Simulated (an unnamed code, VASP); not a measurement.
## SiN in VASP and in the unnamed code

INCAR

```
SYSTEM = SiN
PREC     = Accurate       ! precision mode
ENCUT    = 520            ! plane-wave cutoff, eV
EDIFF    = 1E-7           ! SCF threshold, eV
ISMEAR   = 0              ! smearing method
SIGMA    = 0.1            ! smearing width, eV
LREAL    = .False.        ! projectors in reciprocal space
LASPH    = .True.         ! aspherical terms in the spheres
NELM     = 150            ! most SCF steps
ALGO     = Normal         ! electronic algorithm
ISIF     = 2              ! what is computed and relaxed
LWAVE    = .False.        ! write WAVECAR
LCHARG   = .True.         ! write CHGCAR
ISPIN    = 2              ! spin polarisation
MAGMOM   = 0 0 0 0 1 1 1 1 ! initial moments
LORBIT   = 11             ! projections on sites
GGA      = PE             ! functional
LELF     = .True.         ! ELF
LVHAR    = .True.       
NBANDS   = 32             ! bands
```

File KPOINTS:

```
Automatic mesh
0
Gamma
  4 4 6
  0 0 0
```

File POSCAR:

```
SiN
1.0
    5.5685749900      0.0000000000      0.0000000000
    0.0000000000      4.1687491600      0.0000000000
    0.0000000000      0.0000000000      2.7137449400
Si N
4 4
Direct
    0.2500000000      0.3832403400      0.2500000000
    0.2500000000      0.6167596600      0.7500000000
    0.7500000000      0.6167596600      0.7500000000
    0.7500000000      0.3832403400      0.2500000000
    0.0000000000      0.1697209300      0.1690973500
    0.5000000000      0.8302790700      0.6690973500
    0.5000000000      0.1697209300      0.3309026500
    0.0000000000      0.8302790700      0.8309026500
```

Input for the unnamed code:

```yaml
crystal:
  lattice:
    - [5.56857499, 0.0, 0.0]
    - [0.0, 4.16874916, 0.0]
    - [0.0, 0.0, 2.71374494]
  atoms:
    - { symbol: Si, position: [0.25, 0.38324034, 0.25] }
    - { symbol: Si, position: [0.25, 0.61675966, 0.75] }
    - { symbol: Si, position: [0.75, 0.61675966, 0.75] }
    - { symbol: Si, position: [0.75, 0.38324034, 0.25] }
    - { symbol: "N", position: [0.0, 0.16972093, 0.16909735], spin: 1.0 }
    - { symbol: "N", position: [0.5, 0.83027907, 0.66909735], spin: 1.0 }
    - { symbol: "N", position: [0.5, 0.16972093, 0.33090265], spin: 1.0 }
    - { symbol: "N", position: [0.0, 0.83027907, 0.83090265], spin: 1.0 }
basis:
  ecutwfc: 420
kpoints:
  mp_grid: { grid: [4, 4, 6] }
hamiltonian:
  xc: pbe
scf:
  occupations: { method: gaussian, width: 0.1 }
  lower_state_search: "off"
output:
  forces: true
  stress: true
  eigenvalues: true
  populations: true
magnetization:
  spin_polarized: true
```

Alike in both runs: task single point; functional PBE; k mesh 4 × 4 × 6; occupations gaussian, width 0.1 eV; collinear spin.

```csv
,VASP,unnamed code
version,VASP 6.6.1,unnamed code
potentials or method,"VASP PAW PBE potentials, release 64 (Si, N)","scalar-relativistic, plane waves, PAW"
plane-wave cutoff (eV),520,420
valence electrons in the cell,36,36
```

|  | VASP | unnamed code | unnamed code less VASP |
| --- | --- | --- | --- |
| gap on the k mesh at the Fermi level (eV) | none | none | - |
| rms of the force components (eV/Å) | 11.391 | 11.422 | +0.0310 |
| net moment per atom (μB) | 0.00 | 0.00 | 0.000 |

Atom by atom the forces differ by 0.037 eV/Å (rms over components). A gap of «none» marks a metal or a gap that the smearing closes. The unnamed code's warnings: seeded moment not kept.

The k mesh is coarse, so the values compare programs but aren't converged.

Time and hardware:

|  | VASP | unnamed code |
| --- | --- | --- |
| wall time | not given | 7.3 s |
| run on | 1 core | 1 thread |
| processor | AMD EPYC 7R13 (Zen 3) | AMD EPYC 9R14 (Zen 4) |
| launch command | `mpirun -np 1 vasp_std > vasp.out` | `dft run input.yaml --threads 1 --pin off --max-ram 2560MiB --backend cpu --events-out ev --progress --plain --runs-dir out` |

Each run was timed once on a host shared with other jobs, which can slow it. A time includes anything else that the run computed. The unnamed code was a development build. These times show the scale of the cost.
